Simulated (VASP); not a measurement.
# LaHS3 (Pm-3m) in VASP: single point with r2SCAN

Aim: the single point of LaHS3 with r2SCAN.

Everything below comes from runs of VASP 6.6.1. Logs are shortened: lines on timing, memory, paths and dates and some standing lists are left out, and cuts for length are marked.

### Step 1. The cell of the first run

It takes space group Pm-3m (No. 221, cubic). Conventional cell: a = 4.474 Å, b = 4.474 Å, c = 4.474 Å, α = 90.00°, β = 90.00°, γ = 90.00°. Within 3.0 Å of S (site symmetry 4/mmm) lie 2 H at 2.24 Å. H (site symmetry m-3m) has 6 S at 2.24 Å within 3.0 Å. Within 4.2 Å of La (site symmetry m-3m) lie 12 S at 3.16 Å and 8 H at 3.87 Å.

### Step 2. Single point, r2SCAN

Contents of POSCAR:

```
LaHS3
1.0
    4.4738150000      0.0000000000      0.0000000000
    0.0000000000      4.4738150000      0.0000000000
    0.0000000000      0.0000000000      4.4738150000
S H La
3 1 1
Direct
    0.5000000000      0.5000000000      0.0000000000
    0.0000000000      0.5000000000      0.5000000000
    0.5000000000      0.0000000000      0.5000000000
    0.5000000000      0.5000000000      0.5000000000
    0.0000000000      0.0000000000      0.0000000000
```

Contents of INCAR.step1:

```
SYSTEM = LaHS3
ALGO = Normal
EDIFF = 1E-5
ENCUT = 550
GGA = PE
GGA_COMPAT = .FALSE.
ISMEAR = 1
LASPH = .TRUE.
LCHARG = .FALSE.
LMAXMIX = 6
LREAL = .FALSE.
LWAVE = .TRUE.
NBANDS = 23
NELM = 200
PREC = Accurate
SIGMA = 0.2605
```

Contents of INCAR.step2:

```
SYSTEM = LaHS3
ALGO = Normal
EDIFF = 1E-6
ENCUT = 550
GGA_COMPAT = .FALSE.
ISIF = 2
ISMEAR = 1
ISTART = 1
LASPH = .TRUE.
LCHARG = .TRUE.
LELF = .TRUE.
LMAXMIX = 6
LMIXTAU = .TRUE.
LREAL = .FALSE.
LVHAR = .TRUE.
LWAVE = .FALSE.
METAGGA = R2SCAN
NBANDS = 23
NELM = 200
PREC = Accurate
SIGMA = 0.2605
```

Contents of KPOINTS:

```
k-points
0
G
  8 8 8
  0 0 0
```

Potentials or basis: VASP PAW PBE potentials, release 64 (S, H, La).

The run is started by

```sh
cat potpaw_PBE.64/S/POTCAR potpaw_PBE.64/H/POTCAR potpaw_PBE.64/La/POTCAR > POTCAR
cp INCAR.step1 INCAR
mpirun -np 1 vasp_std > vasp.out
cp INCAR.step2 INCAR
mpirun -np 1 vasp_std > vasp.out
```

OUTCAR:

```text
SYSTEM = LaHS3
   EDIFF = 1E-6
   ENCUT = 550
   ISIF = 2
   ISMEAR = 1
   ISTART = 1
   LASPH = .TRUE.
   LREAL = .FALSE.
   METAGGA = R2SCAN
   NELM = 200
   PREC = Accurate

 ion  position               nearest neighbor table
   1  0.500  0.500  0.000-   5 3.16   5 3.16   5 3.16   5 3.16
   2  0.000  0.500  0.500-   5 3.16   5 3.16   5 3.16   5 3.16
   3  0.500  0.000  0.500-   5 3.16   5 3.16   5 3.16   5 3.16
   4  0.500  0.500  0.500-
   5  0.000  0.000  0.000-   1 3.16   2 3.16   3 3.16   2 3.16   3 3.16   1 3.16   2 3.16   2 3.16
                             1 3.16   3 3.16   3 3.16   1 3.16

  LATTYP: Found a simple cubic cell.
 ALAT       =     4.4738150000

  Lattice vectors:

 A1 = (   4.4738150000,   0.0000000000,   0.0000000000)
 A2 = (   0.0000000000,   4.4738150000,   0.0000000000)
 A3 = (   0.0000000000,   0.0000000000,   4.4738150000)

Analysis of symmetry for initial positions (statically):
=====================================================================
 Subroutine PRICEL returns:
 Original cell was already a primitive cell.

 Routine SETGRP: Setting up the symmetry group for a
 simple cubic supercell.

 Subroutine GETGRP returns: Found 48 space group operations
 (whereof 48 operations were pure point group operations)
 out of a pool of 48 trial point group operations.

The static configuration has the point symmetry O_h .

Analysis of symmetry for dynamics (positions and initial velocities):
=====================================================================
 Subroutine PRICEL returns:
 Original cell was already a primitive cell.

 Routine SETGRP: Setting up the symmetry group for a
 simple cubic supercell.

 Subroutine GETGRP returns: Found 48 space group operations
 (whereof 48 operations were pure point group operations)
 out of a pool of 48 trial point group operations.

The dynamic configuration has the point symmetry O_h .

 Subroutine INISYM returns: Found 48 space group operations
 (whereof 48 operations are pure point group operations),
 and found     1 'primitive' translations

----------------------------------------------------------------------------------------

                                     Primitive cell

  volume of cell :      89.5435

  direct lattice vectors                    reciprocal lattice vectors
     4.473815000  0.000000000  0.000000000     0.223522877  0.000000000  0.000000000
     0.000000000  4.473815000  0.000000000     0.000000000  0.223522877  0.000000000
     0.000000000  0.000000000  4.473815000     0.000000000  0.000000000  0.223522877

  length of vectors
     4.473815000  4.473815000  4.473815000     0.223522877  0.223522877  0.223522877

  position of ions in fractional coordinates (direct lattice)
     0.500000000  0.500000000  0.000000000
     0.000000000  0.500000000  0.500000000
     0.500000000  0.000000000  0.500000000
     0.500000000  0.500000000  0.500000000
     0.000000000  0.000000000  0.000000000

  ion indices of the primitive-cell ions
   primitive index   ion index
                 1           1
                 2           2
                 3           3
                 4           4
                 5           5

----------------------------------------------------------------------------------------

 KPOINTS: k-points

Automatic generation of k-mesh.
 Grid dimensions read from file:
 generate k-points for:    8    8    8

 Generating k-lattice:

  Cartesian coordinates                     Fractional coordinates (reciprocal lattice)
     0.027940360  0.000000000  0.000000000     0.125000000  0.000000000  0.000000000
     0.000000000  0.027940360  0.000000000     0.000000000  0.125000000  0.000000000
     0.000000000  0.000000000  0.027940360     0.000000000  0.000000000  0.125000000

  Length of vectors
     0.027940360  0.027940360  0.027940360

  Shift w.r.t. Gamma in fractional coordinates (k-lattice)
     0.000000000  0.000000000  0.000000000

 Subroutine IBZKPT returns following result:
 ===========================================

 Found     35 irreducible k-points:

 Following reciprocal coordinates:
            Coordinates               Weight
  0.000000  0.000000  0.000000      1.000000
  0.125000  0.000000  0.000000      6.000000
  0.250000  0.000000  0.000000      6.000000
  0.375000  0.000000  0.000000      6.000000
  0.500000  0.000000  0.000000      3.000000
  0.125000  0.125000  0.000000     12.000000
[... 16 lines left out ...]
  0.375000  0.375000  0.125000     24.000000
  0.500000  0.375000  0.125000     24.000000
 [... further k-points ...]
   k-points           NKPTS =     35   k-points in BZ     NKDIM =     35   number of bands    NBANDS=     23
   number of dos      NEDOS =    301   number of ions     NIONS =      5
   total plane-waves  NPLWV =  46656
   dimension x,y,z NGX =    36 NGY =   36 NGZ =   36
   dimension x,y,z NGXF=    72 NGYF=   72 NGZF=   72
   ions per type =               3   1   1
   NGX,Y,Z   is equivalent  to a cutoff of  13.38, 13.38, 13.38 a.u.
   NGXF,Y,Z  is equivalent  to a cutoff of  26.76, 26.76, 26.76 a.u.
 SYSTEM =  LaHS3
   PREC   = accura    normal or accurate (medium, high low for compatibility)
   ISTART =      1    job   : 0-new  1-cont  2-samecut
   ICHARG =      0    charge: 1-file 2-atom 10-const
   ISPIN  =      1    spin polarized calculation?
   LNONCOLLINEAR =      F non collinear calculations
   LSORBIT =      F    spin-orbit coupling
   LASPH  =      T    aspherical Exc in radial PAW
   ENCUT  =  550.0 eV  40.42 Ry    6.36 a.u.   8.55  8.55  8.55*2*pi/ulx,y,z
   NELM   =    200;   NELMIN=  2; NELMDL=  0     # of ELM steps
   EDIFF  = 0.1E-05   stopping-criterion for ELM
   LREAL  =      F    real-space projection
   EDIFFG = 0.1E-04   stopping-criterion for IOM
   NSW    =      0    number of steps for IOM
   IBRION =     -1    ionic relax: 0-MD 1-quasi-New 2-CG
   NFREE  =      0    steps in history (QN), initial steepest desc. (CG)
   ISIF   =      2    stress and relaxation
   ISYM   =      2    0-nonsym 1-usesym 2-fastsym
   POTIM  = 0.5000    time-step for ionic-motion
   TEBEG  =    0.0;   TEEND  =   0.0 temperature during run
   PSTRESS=    0.0 pullay stress
   NELECT =      30.0000    total number of electrons
   NUPDOWN=      -1.0000    fix difference up-down
   EMIN   =  10.00;   EMAX   =-10.00  energy-range for DOS
   EFERMI =   0.00;   METHOD = LEGACY
   ISMEAR =     1;   SIGMA  =   0.26  broadening in eV -4-tet -1-fermi 0-gaus
   EFERMI_NEDOS =   21; number of points for ismear=-14 and -15
   IALGO  =     38    algorithm
   IMIX   =      4    mixing-type and parameters
     AMIX     =   0.40;   BMIX     =  1.00
     AMIX_MAG =   1.60;   BMIX_MAG =  1.00
  volume/ion in A,a.u.               =      17.91       120.85
  Fermi-wavevector in a.u.,A,eV,Ry     =   1.137026  2.148668 17.590008  1.292829
  Thomas-Fermi vector in A             =   2.273731
   LORBIT       =      0    0 simple, 1 ext, 2 COOP (PROOUT), +10 PAW based schemes
   METAGGA = R2SCAN    functional components
   LHFCALC =     F    Hartree Fock is set to
   AEXX    =    0.0000 exact exchange contribution
   IVDW    =     0    specifies the selected vdW correction
   LEPSILON=     F    determine dielectric tensor
   LRPA    =     F    only Hartree local field effects (RPA)
 non-spin polarized calculation
 Methfessel and Paxton  Order N= 1 SIGMA  =   0.26
  energy-cutoff  :      550.00
  volume of cell :       89.54
 maximum number of plane-waves:      2657
 NGX is ok and might be reduce to    36

 number of electron      30.0000002 magnetization

 Free energy of the ion-electron system (eV)
  ---------------------------------------------------
  ext. energy  EPLUGINS =         0.00000000
  ---------------------------------------------------
  free energy    TOTEN  =       -59.76909996 eV

  energy without entropy =      -59.77351627  energy(sigma->0) =      -59.77057206

 E-fermi :   6.6398     XC(G=0): -10.8323

 val. band max:        6.6000758806   @ k =   0.5000   0.3750   0.3750
 cond. band min:       6.6461842974   @ k =   0.2500   0.0000   0.0000
 fundamental gap:      0.0461084168
 Fermi energy:         6.6398189911

 k-point     1 :       0.0000    0.0000    0.0000
  band No.  band energies     occupation
      1     -26.9634      2.00000
      2     -10.1792      2.00000
      3     -10.1792      2.00000
      4     -10.1792      2.00000
      5      -8.0536      2.00000
      6      -5.0982      2.00000
[... 15 lines left out ...]
     22       9.2792     -0.00000
     23       9.4782     -0.00000

 k-point     2 :       0.1250    0.0000    0.0000
  band No.  band energies     occupation
      1     -26.9619      2.00000
      2     -10.2652      2.00000
      3     -10.1744      2.00000
      4     -10.1744      2.00000
      5      -7.9062      2.00000
      6      -5.1872      2.00000
[... 15 lines left out ...]
     22       9.3800     -0.00000
     23       9.4945     -0.00000

 k-point     3 :       0.2500    0.0000    0.0000
  band No.  band energies     occupation
      1     -26.9585      2.00000
      2     -10.4463      2.00000
      3     -10.1629      2.00000
      4     -10.1629      2.00000
      5      -7.5332      2.00000
      6      -5.4560      2.00000
[... 15 lines left out ...]
     22       9.4318     -0.00000
     23       9.5544     -0.00000
[... 495 lines left out ...]
 k-point    23 :       0.3750    0.3750    0.1250
  band No.  band energies     occupation
      1     -26.9459      2.00000
      2     -10.4603      2.00000
      3     -10.4112      2.00000
      4     -10.1608      2.00000
      5      -6.5752      2.00000
      6      -5.6936      2.00000
[... 15 lines left out ...]
     22       9.5122     -0.00000
     23       9.6131     -0.00000

 k-point    24 :       0.5000    0.3750    0.1250
  band No.  band energies     occupation
      1     -26.9446      2.00000
      2     -10.4798      2.00000
      3     -10.4100      2.00000
      4     -10.1543      2.00000
      5      -6.4608      2.00000
      6      -5.8319      2.00000
[... 15 lines left out ...]
     22       9.5560     -0.00000
     23       9.5816     -0.00000

 [... further k-points ...]

------------------------ aborting loop because EDIFF is reached ----------------------------------------

  FORCE on cell =-STRESS in cart. coord.  units (eV):
  Direction    XX          YY          ZZ          XY          YZ          ZX
  --------------------------------------------------------------------------------------
  -------------------------------------------------------------------------------------
  Total       -2.4948795     -2.4948795     -2.4948795      0.0000000      0.0000000      0.0000000
  in kB      -44.6401966    -44.6401966    -44.6401966      0.0000000      0.0000000      0.0000000
  external PRESSURE =     -44.6401966 kB  Pullay stress =       0.0000000 kB

 VOLUME and BASIS-vectors are now :
 -----------------------------------------------------------------------------
  energy-cutoff  :      550.00
  volume of cell :       89.54
      direct lattice vectors                 reciprocal lattice vectors
     4.473815000  0.000000000  0.000000000     0.223522877  0.000000000  0.000000000
     0.000000000  4.473815000  0.000000000     0.000000000  0.223522877  0.000000000
     0.000000000  0.000000000  4.473815000     0.000000000  0.000000000  0.223522877

 POSITION                                       TOTAL-FORCE (eV/Angst)
 -----------------------------------------------------------------------------------
      2.23691      2.23691      0.00000         0.000000      0.000000      0.000000
      0.00000      2.23691      2.23691         0.000000      0.000000      0.000000
      2.23691      0.00000      2.23691         0.000000      0.000000      0.000000
      2.23691      2.23691      2.23691         0.000000      0.000000      0.000000
      0.00000      0.00000      0.00000         0.000000      0.000000      0.000000
 -----------------------------------------------------------------------------------
    total drift:                               -0.000000      0.000000     -0.000000

  FREE ENERGIE OF THE ION-ELECTRON SYSTEM (eV)
  ---------------------------------------------------
  free  energy   TOTEN  =       -59.7690999562 eV

  energy  without entropy=      -59.7735162697  energy(sigma->0) =      -59.77057206
```

It took 5.6 min on 1 thread of Intel Xeon 8481C, shared host; peak memory 0.28 GiB.

Results:

```
Free energy            : -59.7691 eV
Pressure               : -4.5 GPa
Band gap on the k mesh : zero (bands 15 and 16 overlap by 1.08 eV)
```

Caveat: the cell stands under tension; the PAW data sets were made with another functional, which shifts forces and pressure a little; spin-orbit coupling is left out, which moves the levels of the heavy elements.

The gap in the log of VASP goes by the Fermi energy; the results here count the filled bands.